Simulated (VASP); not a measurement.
# Mg2C3 (C2/m) in VASP: notebook

Aim: see how the results for Mg2C3 move with the level of theory and the settings. Levels: RPBE+D4, PBEsol+D3(BJ), PBE+D4. Tasks: single point.

Everything below comes from runs of VASP 6.6.1. Logs are shortened: lines on timing, memory, paths and dates and some standing lists are left out, and cuts for length are marked.

## (1) The cell of the first run

It takes space group C2/m (No. 12, monoclinic). Conventional cell: a = 4.803 Å, b = 4.652 Å, c = 4.983 Å, α = 90.00°, β = 104.10°, γ = 90.00°. Within 3.5 Å of Mg (site symmetry m) lie 11 C at 2.24 to 3.45 Å and 9 Mg at 3.02 to 3.34 Å. Within 1.8 Å of C (site symmetry m) lie 1 C at 1.33 Å. C (site symmetry 2/m) has 2 C at 1.33 Å within 1.8 Å.

## (2) Single point, RPBE+D4 (10.80 Å³/atom)

INCAR

```
  PREC = Accurate
  ENCUT = 840
  EDIFF = 1E-6
  ISMEAR = 0
  SIGMA = 0.05
  LREAL = False
  LASPH = True
  NELM = 120
  ALGO = Normal
  ISIF = 2
  LWAVE = False
  LCHARG = True
  GGA = RP
  IVDW = 13
  LELF = True
  LVHAR = True
  NBANDS = 24
  GGA_COMPAT = False
```

KPOINTS

```
regular mesh
0
Gamma
  8 8 6
```

POSCAR

```
Mg2C3
1.0
    2.4013575192     -2.3261500254      0.0014284995
    2.4013575192      2.3261500254      0.0014284995
   -1.2169473295      0.0000000000      4.8317998743
Mg C
2 3
Direct
    0.8097326323      0.8097326323      0.2008961477
    0.1902673677      0.1902673677      0.7991038523
    0.2996617209      0.2996617209      0.2622827321
    0.7003382791      0.7003382791      0.7377172679
    0.5000000000      0.5000000000      0.5000000000
```

Potentials or basis: VASP PAW PBE potentials, release 64 (Mg_sv, C).

On the command line:

```sh
cat potpaw_PBE.64/Mg_sv/POTCAR potpaw_PBE.64/C/POTCAR > POTCAR
mpirun -np 1 vasp_std > vasp.out
```

OUTCAR:

```text
PREC = Accurate
   ENCUT = 840
   EDIFF = 1E-6
   ISMEAR = 0
   LREAL = False
   LASPH = True
   NELM = 120
   ISIF = 2
   GGA = RP
   IVDW = 13

 ion  position               nearest neighbor table
   1  0.810  0.810  0.201-
   2  0.190  0.190  0.799-
   3  0.300  0.300  0.262-   5 1.33
   4  0.700  0.700  0.738-   5 1.33
   5  0.500  0.500  0.500-   3 1.33   4 1.33

  LATTYP: Found a base centered monoclinic cell.
 ALAT       =     4.8027158882
 B/A-ratio  =     0.9686810878
 C/A-ratio  =     1.0374744734
 COS(beta)  =    -0.2436578560

  Lattice vectors:

 A1 = (   2.4013575192,  -2.3261500254,   0.0014284995)
 A2 = (   2.4013575192,   2.3261500254,   0.0014284995)
 A3 = (  -1.2169473295,   0.0000000000,   4.8317998743)

Analysis of symmetry for initial positions (statically):
=====================================================================
 Subroutine PRICEL returns:
 Original cell was already a primitive cell.

 Routine SETGRP: Setting up the symmetry group for a
 base centered monoclinic supercell.

 Subroutine GETGRP returns: Found  4 space group operations
 (whereof  4 operations were pure point group operations)
 out of a pool of  4 trial point group operations.

The static configuration has the point symmetry C_2h.

Analysis of symmetry for dynamics (positions and initial velocities):
=====================================================================
 Subroutine PRICEL returns:
 Original cell was already a primitive cell.

 Routine SETGRP: Setting up the symmetry group for a
 base centered monoclinic supercell.

 Subroutine GETGRP returns: Found  4 space group operations
 (whereof  4 operations were pure point group operations)
 out of a pool of  4 trial point group operations.

The dynamic configuration has the point symmetry C_2h.

 Subroutine INISYM returns: Found  4 space group operations
 (whereof  4 operations are pure point group operations),
 and found     1 'primitive' translations

----------------------------------------------------------------------------------------

                                     Primitive cell

  volume of cell :      53.9882

[... 90 lines left out ...]
   LSORBIT =      F    spin-orbit coupling
   LASPH  =      T    aspherical Exc in radial PAW
   ENCUT  =  840.0 eV  61.74 Ry    7.86 a.u.   7.90  7.90 11.77*2*pi/ulx,y,z
   NELM   =    120;   NELMIN=  2; NELMDL= -5     # of ELM steps
   EDIFF  = 0.1E-05   stopping-criterion for ELM
   LREAL  =      F    real-space projection
   EDIFFG = 0.1E-04   stopping-criterion for IOM
   NSW    =      0    number of steps for IOM
   IBRION =     -1    ionic relax: 0-MD 1-quasi-New 2-CG
   NFREE  =      0    steps in history (QN), initial steepest desc. (CG)
   ISIF   =      2    stress and relaxation
   ISYM   =      2    0-nonsym 1-usesym 2-fastsym
   POTIM  = 0.5000    time-step for ionic-motion
   TEBEG  =    0.0;   TEEND  =   0.0 temperature during run
   PSTRESS=    0.0 pullay stress
   NELECT =      32.0000    total number of electrons
   NUPDOWN=      -1.0000    fix difference up-down
   EMIN   =  10.00;   EMAX   =-10.00  energy-range for DOS
   EFERMI =   0.00;   METHOD = LEGACY
   ISMEAR =     0;   SIGMA  =   0.05  broadening in eV -4-tet -1-fermi 0-gaus
   EFERMI_NEDOS =   21; number of points for ismear=-14 and -15
   IALGO  =     38    algorithm
   IMIX   =      4    mixing-type and parameters
     AMIX     =   0.40;   BMIX     =  1.00
     AMIX_MAG =   1.60;   BMIX_MAG =  1.00
  volume/ion in A,a.u.               =      10.80        72.87
  Fermi-wavevector in a.u.,A,eV,Ry     =   1.375177  2.598708 25.730143  1.891112
  Thomas-Fermi vector in A             =   2.500537
   LORBIT       =      0    0 simple, 1 ext, 2 COOP (PROOUT), +10 PAW based schemes
   GGA     = RP    functional components
   LHFCALC =     F    Hartree Fock is set to
   AEXX    =    0.0000 exact exchange contribution
   IVDW    =    13    specifies the selected vdW correction
   LEPSILON=     F    determine dielectric tensor
   LRPA    =     F    only Hartree local field effects (RPA)
 non-spin polarized calculation
 Gauss-broadening in eV      SIGMA  =   0.05
  energy-cutoff  :      840.00
  volume of cell :       53.99
 maximum number of plane-waves:      3007
   NGX = 15   NGY = 15   NGZ = 23

 number of electron      32.0000008 magnetization

 Free energy of the ion-electron system (eV)
  ---------------------------------------------------
  ext. energy  EPLUGINS =         0.00000000
  ---------------------------------------------------
  free energy    TOTEN  =       -27.91477546 eV

  energy without entropy =      -27.91477546  energy(sigma->0) =      -27.91477546

 E-fermi :   4.9593     XC(G=0): -10.5124

 val. band max:        4.6492161683   @ k =  -0.0000  -0.0000   0.5000
 cond. band min:       6.4107624612   @ k =   0.5000   0.5000  -0.0000
 fundamental gap:      1.7615462929
 Fermi energy:         4.9592684061

 k-point     1 :       0.0000    0.0000    0.0000
  band No.  band energies     occupation
      1     -70.7088      2.00000
      2     -70.7044      2.00000
      3     -37.3207      2.00000
      4     -37.2913      2.00000
      5     -37.2790      2.00000
      6     -37.2659      2.00000
[... 637 lines left out ...]
     23      14.3560      0.00000
     24      15.0764      0.00000

 [... further k-points ...]

------------------------ aborting loop because EDIFF is reached ----------------------------------------

  DFT-D4 for vdW energy calculation

  Edisp (eV):   -1.67453

  FORCE on cell =-STRESS in cart. coord.  units (eV):
  Direction    XX          YY          ZZ          XY          YZ          ZX
  --------------------------------------------------------------------------------------
  -------------------------------------------------------------------------------------
  Total      -0.06836    -0.07982    -0.04876     0.00000     0.00000     0.01786
  in kB      -2.02879    -2.36868    -1.44695     0.00000     0.00000     0.53009
  external pressure =       -1.95 kB  Pullay stress =        0.00 kB

 VOLUME and BASIS-vectors are now :
 -----------------------------------------------------------------------------
  energy-cutoff  :      840.00
  volume of cell :       53.99
      direct lattice vectors                 reciprocal lattice vectors
     2.401357519 -2.326150025  0.001428499     0.208184368 -0.214947443  0.052433755
     2.401357519  2.326150025  0.001428499     0.208184368  0.214947443  0.052433755
    -1.216947329  0.000000000  4.831799874    -0.000123098  0.000000000  0.206931210

 POSITION                                       TOTAL-FORCE (eV/Angst)
 -----------------------------------------------------------------------------------
      3.64444      0.00000      0.97300         0.001884      0.000000      0.002462
     -0.05867      0.00000      3.86165        -0.001884      0.000000     -0.002462
      1.12001      0.00000      1.26815        -0.010662      0.000000     -0.011843
      2.46576      0.00000      3.56650         0.010662      0.000000      0.011843
      1.79288      0.00000      2.41733         0.000000      0.000000     -0.000000
 -----------------------------------------------------------------------------------
    total drift:                               -0.000000      0.000000      0.000000

  FREE ENERGIE OF THE ION-ELECTRON SYSTEM (eV)
  ---------------------------------------------------
  free  energy   TOTEN  =       -29.5893023321 eV

  energy  without entropy=      -29.5893023321  energy(sigma->0) =      -29.58930233
```

OSZICAR:

```text
N       E                     dE             d eps       ncg     rms          rms(c)
DAV:   1     0.377308226405E+03    0.37731E+03   -0.25288E+04  5560   0.204E+03
DAV:   2     0.377477801721E+01   -0.37353E+03   -0.35742E+03  6256   0.543E+02
DAV:   3    -0.283914949564E+02   -0.32166E+02   -0.31675E+02  9080   0.120E+02
DAV:   4    -0.317686137897E+02   -0.33771E+01   -0.33608E+01  6984   0.360E+01
DAV:   5    -0.319951461743E+02   -0.22653E+00   -0.22653E+00  7816   0.594E+00    0.116E+01
DAV:   6    -0.282010123937E+02    0.37941E+01   -0.55407E+00  6736   0.121E+01    0.518E+00
DAV:   7    -0.279168302314E+02    0.28418E+00   -0.15243E+00  7248   0.641E+00    0.239E+00
DAV:   8    -0.279143680926E+02    0.24621E-02   -0.15052E-01  6456   0.243E+00    0.466E-01
DAV:   9    -0.279142073248E+02    0.16077E-03   -0.77102E-03  7168   0.679E-01    0.142E-01
DAV:  10    -0.279146928682E+02   -0.48554E-03   -0.17772E-03  7584   0.280E-01    0.808E-02
DAV:  11    -0.279147691474E+02   -0.76279E-04   -0.13382E-04  6952   0.103E-01    0.193E-02
DAV:  12    -0.279147752654E+02   -0.61180E-05   -0.35450E-05  7040   0.502E-02    0.593E-03
DAV:  13    -0.279147754643E+02   -0.19887E-06   -0.11849E-06  5168   0.123E-02
   1 F= -.29589302E+02 E0= -.29589302E+02  d E =-.146622E-20
```

stdout:

```text
POSCAR found type information on POSCAR MgC
 POSCAR found :  2 types and       5 ions
 scaLAPACK will be used
 -----------------------------------------------------------------------------
|                                                                             |
|                                                                             |
|     You enforced a specific xc type in the INCAR file but a different       |
|     I HOPE YOU KNOW WHAT YOU ARE DOING!                                     |
|                                                                             |
 -----------------------------------------------------------------------------

 LDA part: xc-table for (Slater+PW92), standard interpolation
 POSCAR, INCAR and KPOINTS ok, starting setup
 FFT: planning ... GRIDC
 FFT: planning ... GRID_SOFT
 FFT: planning ... GRID
 WAVECAR not read
 entering main loop
```

It took 86 s on 1 thread of Intel Xeon 6975P-C (Granite Rapids), shared host; peak memory 0.37 GiB.

What came out:

```
Free energy                : -29.5893 eV
Pressure                   : -0.2 GPa
Largest force              : 0.016 eV/Å
Band gap on the k mesh     : 1.76 eV (least direct gap 2.44 eV)
Dispersion energy per atom : -0.335 eV
```

Forces on the atoms (eV/Å):
```
Mg   0.002  0.000  0.002
Mg  -0.002  0.000 -0.002
C   -0.011  0.000 -0.012
C    0.011  0.000  0.012
C    0.000  0.000  0.000
```

Levels at points of the mesh, in eV from the valence-band top:
| k point | band 14 | band 15 | band 16 | band 17 | band 18 | band 19 |
| --- | --- | --- | --- | --- | --- | --- |
| (0.00, 0.00, 0.00) | -2.97 | -1.46 | -0.71 | 3.54 | 3.58 | 4.10 |
| (0.50, 0.00, 0.00) | -3.18 | -3.16 | -0.15 | 2.99 | 4.67 | 6.38 |
| (0.50, 0.50, 0.00) | -3.76 | -2.37 | -1.17 | 1.76 | 2.18 | 3.17 |
| (0.00, 0.00, 0.50) | -3.53 | -0.94 | 0.00 | 3.17 | 3.45 | 4.27 |
| (0.50, 0.00, 0.50) | -3.14 | -1.29 | -0.25 | 2.19 | 3.85 | 5.88 |
| (0.50, 0.50, 0.50) | -3.95 | -2.93 | -2.05 | 2.16 | 3.67 | 5.52 |

Caveat: the PAW data sets were made with another functional, which shifts forces and pressure a little.

## (3) Single point, PBEsol+D3(BJ) (10.28 Å³/atom)

This run uses another cell than the first one, of 10.28 Å³/atom.

INCAR

```
SYSTEM = Mg2C3
PREC = Accurate
ENCUT = 840
EDIFF = 1E-6
ISMEAR = 0
SIGMA = 0.05
LREAL = .FALSE.
LASPH = .TRUE.
NELM = 120
ALGO = Normal
ISIF = 2
LWAVE = .FALSE.
LCHARG = .FALSE.
GGA = PS
IVDW = 12
NBANDS = 24
GGA_COMPAT = .FALSE.
```

KPOINTS

```
regular mesh
0
G
  8 8 6
  0 0 0
```

POSCAR

```
Mg2C3
1.0
    2.3620327049     -2.2848615377      0.0137252719
    2.3620327049      2.2848615377      0.0137252719
   -1.1720298247      0.0000000000      4.7553080311
Mg C
2 3
Direct
    0.8087805163      0.8087805163      0.2012664179
    0.1912194837      0.1912194837      0.7987335821
    0.2982692635      0.2982692635      0.2618771148
    0.7017307365      0.7017307365      0.7381228852
    0.5000000000      0.5000000000      0.5000000000
```

Potentials or basis: VASP PAW PBE potentials, release 64 (Mg_sv, C).

On the command line:

```sh
cat potpaw_PBE.64/Mg_sv/POTCAR potpaw_PBE.64/C/POTCAR > POTCAR
mpirun -np 1 vasp_std > vasp.out
```

It took 2.1 min on 1 thread of Intel Xeon Platinum 8488C (Sapphire Rapids), shared host; peak memory 0.38 GiB.

Results (log left out):

```
Free energy                : -32.3543 eV
Pressure                   : 2.5 GPa
Largest force              : 0.030 eV/Å
Band gap on the k mesh     : 1.72 eV (least direct gap 2.52 eV)
Dispersion energy per atom : -0.211 eV
```

Forces in eV/Å, atoms in the order of the input:
```
Mg   0.004  0.000  0.001
Mg  -0.004  0.000 -0.001
C   -0.020  0.000 -0.023
C    0.020  0.000  0.023
C    0.000  0.000  0.000
```

Stress tensor (GPa, compression positive):
```
2.55 0.00 0.08
0.00 2.50 0.00
0.08 0.00 2.58
```

Levels at points of the mesh, in eV from the valence-band top:
| k point | band 12 | band 13 | band 14 | band 15 | band 16 | band 17 | band 18 | band 19 | band 20 | band 21 |
| --- | --- | --- | --- | --- | --- | --- | --- | --- | --- | --- |
| (0.00, 0.00, 0.00) | -4.13 | -3.34 | -2.89 | -1.52 | -0.73 | 3.69 | 3.92 | 4.07 | 7.81 | 8.00 |
| (0.50, 0.00, 0.00) | -5.17 | -4.83 | -3.23 | -3.14 | -0.16 | 2.93 | 4.81 | 6.66 | 7.13 | 8.24 |
| (0.50, 0.50, 0.00) | -5.99 | -5.46 | -3.74 | -2.41 | -1.21 | 1.72 | 2.23 | 3.28 | 5.64 | 10.15 |
| (0.00, 0.00, 0.50) | -4.24 | -3.78 | -3.52 | -0.96 | 0.00 | 3.17 | 3.42 | 4.63 | 5.88 | 7.95 |
| (0.50, 0.00, 0.50) | -6.51 | -4.09 | -3.10 | -1.26 | -0.25 | 2.27 | 3.87 | 6.11 | 7.05 | 7.66 |
| (0.50, 0.50, 0.50) | -6.11 | -5.18 | -3.95 | -3.05 | -2.13 | 2.14 | 3.82 | 5.67 | 7.05 | 7.97 |

Caveat: the PAW data sets were made with another functional, which shifts forces and pressure a little.

## (4) Single point, PBEsol+D3(BJ) (10.49 Å³/atom)

This run uses another cell than the first one, of 10.49 Å³/atom.

INCAR

```
PREC = Accurate
ENCUT = 840
EDIFF = 1E-6
ISMEAR = 0
SIGMA = 0.05
LREAL = False
LASPH = True
NELM = 120
ALGO = Normal
ISIF = 2
LWAVE = False
LCHARG = False
GGA = PS
IVDW = 12
NBANDS = 24
GGA_COMPAT = False
```

KPOINTS

```
Automatic mesh
0
Gamma
  8 8 6
```

POSCAR

```
Mg2C3
1.0
    2.3776456637     -2.3026019863      0.0095263356
    2.3776456637      2.3026019863      0.0095263356
   -1.1884054136      0.0000000000      4.7854413390
Mg C
2 3
Direct
    0.8089407681      0.8089407681      0.2006366294
    0.1910592319      0.1910592319      0.7993633706
    0.2990153263      0.2990153263      0.2623566424
    0.7009846737      0.7009846737      0.7376433576
    0.5000000000      0.5000000000      0.5000000000
```

On the command line:

```sh
cat potpaw_PBE.64/Mg_sv/POTCAR potpaw_PBE.64/C/POTCAR > POTCAR
mpirun -np 1 vasp_std > vasp.out
```

Run time: 2.5 min. Hardware: 1 thread of Intel Xeon Platinum 8488C (Sapphire Rapids), shared host; peak memory 0.38 GiB.

The run converged. Its results:

| Property | Result |
| --- | --- |
| Free energy | -32.3643 eV |
| Pressure | 0.0 GPa |
| Largest force | 0.034 eV/Å |
| Band gap on the k mesh | 1.71 eV (least direct gap 2.47 eV) |
| Dispersion energy per atom | -0.207 eV |

Forces on the atoms (eV/Å):
```
Mg   0.005  0.000  0.000
Mg  -0.005  0.000  0.000
C   -0.019  0.000 -0.028
C    0.019  0.000  0.028
C    0.000  0.000  0.000
```

Stress tensor (GPa, compression positive):
```
 0.03  0.00  0.09
 0.00 -0.03  0.00
 0.09  0.00  0.10
```

Levels at points of the mesh, in eV from the valence-band top:
```csv
k point,band 14,band 15,band 16,band 17,band 18,band 19
"(0.00, 0.00, 0.00)",-2.91,-1.51,-0.72,3.64,3.73,4.07
"(0.50, 0.00, 0.00)",-3.21,-3.16,-0.16,2.94,4.74,6.50
"(0.50, 0.50, 0.00)",-3.73,-2.40,-1.20,1.71,2.14,3.21
"(0.00, 0.00, 0.50)",-3.53,-0.97,0.00,3.16,3.42,4.44
"(0.50, 0.00, 0.50)",-3.11,-1.27,-0.24,2.23,3.86,5.98
"(0.50, 0.50, 0.50)",-3.94,-3.02,-2.11,2.12,3.70,5.62
```

Caveat: the PAW data sets were made with another functional, which shifts forces and pressure a little. A k mesh can miss the band edges.

(Continued in part 2 of 2.)
